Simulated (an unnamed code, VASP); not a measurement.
## Two plane-wave programs on Sr

```
Sr
1.0
     0.00000    3.16404    3.04235
     3.16404    0.00000    3.04235
     3.16404    3.16404    0.00000
Sr
1
Cartesian
  0.0000 0.0000 0.0000
```

Change from the starting cell: strain +0.040 along x and y, +0.000 along z, atoms carried along.

Alike in both runs: task single point; functional PBE; k mesh 14 × 14 × 14; occupations gaussian, width 0.15 eV; no spin polarisation.

|  | VASP | unnamed code |
| --- | --- | --- |
| version | VASP 6.6.1 | unnamed code |
| potentials or method | VASP PAW PBE potentials, release 64 (Sr_sv) | scalar-relativistic, plane waves, PAW |
| plane-wave cutoff (eV) | 520 | 420 |
| valence electrons in the cell | 10 | 10 |

```csv
,VASP,unnamed code,unnamed code less VASP
gap on the k mesh at the Fermi level (eV),none,none,-
pressure (GPa),-1.0,-1.0,-0.01
"traceless stress, the component that is largest in VASP (GPa)",0.10,0.10,0.000
```

A gap of «none» marks a metal or a gap that the smearing closes.
